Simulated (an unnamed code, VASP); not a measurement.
K in VASP and in the unnamed code

```
K
1.0
     4.23327    0.06407    0.03551
     0.06407    4.40193   -0.02384
     0.03551   -0.02384    4.29612
K
1
Direct
  0.00000 0.00000 0.00000
```

Change from the starting cell: cell sheared at random, sigma 0.01, atoms nudged by 0.01 Å.

Alike in both runs: task single point; functional PBE; k mesh 6 × 6 × 6; occupations fermi-dirac, width 0.05 eV; no spin polarisation.

|  | VASP | unnamed code |
| --- | --- | --- |
| version | VASP 6.6.1 | unnamed code |
| potentials or method | VASP PAW PBE potentials, release 64 (K_sv), cutoff 520 eV | all-electron LAPW, scalar-relativistic |

```tsv
	VASP	unnamed code	unnamed code less VASP
gap on the k mesh at the Fermi level (eV)	none	none	-
pressure (GPa)	0.0	0.0	+0.01
traceless stress, the component that is largest in VASP (GPa)	-0.17	-0.16	+0.001
```

A gap of «none» marks a metal or a gap that the smearing closes. The unnamed code ran all-electron here, and VASP with PAW potentials.

Run times:

- unnamed code: 5.7 s of wall time on 1 thread of an Arm Neoverse N1, started by `dft run input.yaml --threads 1 --pin off --max-ram 3072MiB --backend cpu --events-out ev --progress --plain --runs-dir out`.

Each time is that of a single run on a shared host, so it is rough. A run may also have computed things that aren't shown. The unnamed code was a development build.
